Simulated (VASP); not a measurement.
PbSeS: relaxation of cell and atoms with LDA

PbSeS, a slab with vacuum:

```xyz
3
Lattice="3.9321 0.0000 0.0000 -1.9660 3.4053 0.0000 0.0000 0.0000 30.1316" Properties=species:S:1:pos:R:3 pbc="T T T"
Pb    0.0000    0.0000    9.0544
S     0.0000    2.2702   10.5799
Se    1.9660    1.1351    7.3657
```

```json
{"Program": "VASP 6.6.1", "Task": "relaxation of cell and atoms", "Functional": "LDA", "Potentials or basis": "VASP PAW LDA potentials, release 64 (Pb_d, S, Se)", "Cutoff": "500 eV", "k mesh": "12 × 12 × 1", "Occupations": "fermi-dirac, width 0.02 eV", "Spin": "no spin polarisation", "Dipole correction": "yes", "Further INCAR settings": "ALGO = Normal; EDIFF = 1e-07; NELMDL = -8; IBRION = 2; EDIFFG = -0.005; NSW = 80; ISIF = 3"}
```

```json
{
 "Relaxed cell": "a = 3.817 Å, b = 3.817 Å, c = 30.132 Å, α = 90.00°, β = 90.00°, γ = 120.00°",
 "Space group after relaxing (to 0.1 Å)": "P3m1 (No. 156)",
 "Energy gained by relaxing": "24.1 meV/atom",
 "Ionic steps": "8",
 "Largest force after relaxing": "0.005 eV/Å",
 "Band gap on the k mesh": "0.16 eV (least direct gap 0.56 eV)"
}
```

Forces on the atoms (eV/Å):
```
Pb   0.000  0.000  0.005
S    0.000  0.000 -0.003
Se   0.000  0.000 -0.002
```

The path:
```tsv
step	energy change (eV)	largest force (eV/Å)	pressure (GPa)	volume (Å³)
1	0.0000	0.4504	-0.75	403.46
2	-0.0688	0.1256	0.19	376.12
3	-0.0722	0.0198	0.00	380.64
4	-0.0722	0.0100	-0.01	381.09
5	-0.0722	0.0030	-0.02	380.98
6	-0.0722	0.0179	-0.02	380.64
7	-0.0722	0.0112	-0.01	380.38
8	-0.0722	0.0049	0.00	380.16
```

Final structure:
```
Pb S Se
1.0
     3.81685    0.00000    0.00000
    -1.90843    3.30549    0.00000
     0.00000    0.00000   30.13158
Pb S Se
1 1 1
Cartesian
  -1.9084 3.3055 9.0522
  0.0000 2.2037 10.5667
  1.9084 1.1018 7.3811
```

Levels at points of the mesh, in eV from the valence-band top:
| k point | band 10 | band 11 | band 12 | band 13 | band 14 | band 15 | band 16 | band 17 |
| --- | --- | --- | --- | --- | --- | --- | --- | --- |
| (0.00, 0.00, 0.00) | -0.92 | -0.92 | 0.00 | 0.00 | 0.78 | 3.04 | 4.83 | 4.83 |
| (0.50, 0.00, 0.00) | -2.44 | -2.37 | -0.83 | -0.40 | 0.16 | 3.89 | 5.34 | 5.76 |

Run time: 8.6 min on 1 thread of Intel(R) Xeon(R) 6975P-C (Granite Rapids) (shared host), peak memory 0.49 GiB.

Caveat: the relaxation moved the vacuum too, so the length across it says nothing of the material; spin-orbit coupling is left out, which moves the levels of the heavy elements.
